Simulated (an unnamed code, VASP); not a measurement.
One calculation of Ca2H5, two programs

File INCAR:

```
SYSTEM = Ca2H5
  PREC = Accurate
  ENCUT = 600
  EDIFF = 1E-7
  ISMEAR = 0
  SIGMA = 0.1
  LREAL = .FALSE.
  LASPH = .TRUE.
  NELM = 100
  ALGO = Normal
  ISIF = 3
  LWAVE = .FALSE.
  LCHARG = .FALSE.
  GGA = PE
  IBRION = 2
  NSW = 90
  EDIFFG = -0.04
```

KPOINTS

```
regular mesh
0
G
  6 6 6
  0 0 0
```

Contents of POSCAR:

```
Ca2H5
1.0
    0.0000000000      3.7055013400      3.8116105300
    2.5732837500      0.0000000000      3.8116105300
    2.5732837500      3.7055013400      0.0000000000
Ca H
2 5
Direct
    0.7500000000      0.7500000000      0.7500000000
    0.0000000000      0.0000000000      0.0000000000
    0.5000000000      0.5000000000      0.5000000000
    0.7261303500      0.7261303500      0.2738696500
    0.2738696500      0.2738696500      0.7261303500
    0.3602474100      0.6397525900      0.3602474100
    0.6397525900      0.3602474100      0.6397525900
```

Input for the unnamed code:

```yaml
crystal:
  lattice:
    - [0.0, 3.70550134, 3.81161053]
    - [2.57328375, 0.0, 3.81161053]
    - [2.57328375, 3.70550134, 0.0]
  atoms:
    - { symbol: Ca, position: [0.75, 0.75, 0.75] }
    - { symbol: Ca, position: [0.0, 0.0, 0.0] }
    - { symbol: H, position: [0.5, 0.5, 0.5] }
    - { symbol: H, position: [0.72613035, 0.72613035, 0.27386965] }
    - { symbol: H, position: [0.27386965, 0.27386965, 0.72613035] }
    - { symbol: H, position: [0.36024741, 0.63975259, 0.36024741] }
    - { symbol: H, position: [0.63975259, 0.36024741, 0.63975259] }
basis:
  ecutwfc: 420
kpoints:
  mp_grid: { grid: [6, 6, 6] }
hamiltonian:
  xc: pbe
scf:
  occupations: { method: gaussian, width: 0.1 }
  lower_state_search: "off"
output:
  forces: true
  stress: true
  eigenvalues: true
relax:
  adjacent_minimum: "off"
  f_tol: 0.04
  max_steps: 70
  cell: { stress_tol: 0.4 }
```

Alike in both runs: task relaxation of cell and atoms; functional PBE; k mesh 6 × 6 × 6; occupations gaussian, width 0.1 eV; no spin polarisation.

|  | VASP | unnamed code |
| --- | --- | --- |
| version | VASP 6.6.1 | unnamed code |
| potentials or method | VASP PAW PBE potentials, release 64 (Ca_sv, H), cutoff 600 eV | scalar-relativistic, plane waves, PAW |
| valence electrons in the cell | 25 | 25 |

The unnamed code gave:

* gap on the k mesh at the Fermi level, each at its own relaxed structure (eV): none
* relaxed volume (Å³/atom): 13.32
* relaxed length of the cell vector where the two differ most in proportion (Å): 6.889

Task: What did VASP give for the same quantities?

Result: gap on the k mesh at the Fermi level, each at its own relaxed structure (eV): none; relaxed volume (Å³/atom): 12.98; relaxed length of the cell vector where the two differ most in proportion (Å): 6.725.

A gap of «none» marks a metal or a gap that the smearing closes.

Noted on VASP's run: the volume moved by over 15 %.

How long it took:

|  | unnamed code | VASP |
| --- | --- | --- |
| wall time | 89 s | not given |
| run on | 1 thread | 1 core |
| processor | Intel Xeon 6975P-C (Granite Rapids) | Intel Xeon 6975P-C (Granite Rapids) |
| launch command | `dft run input.yaml --threads 1 --pin off --max-ram 2560MiB --backend cpu --events-out ev --progress --plain --runs-dir out` | `mpirun -np 1 vasp_std > vasp.out` |

Each run was timed once on a host shared with other jobs, which can slow it. The unnamed code's time covers its whole relaxation, of 23 steps. The unnamed code was a development build.
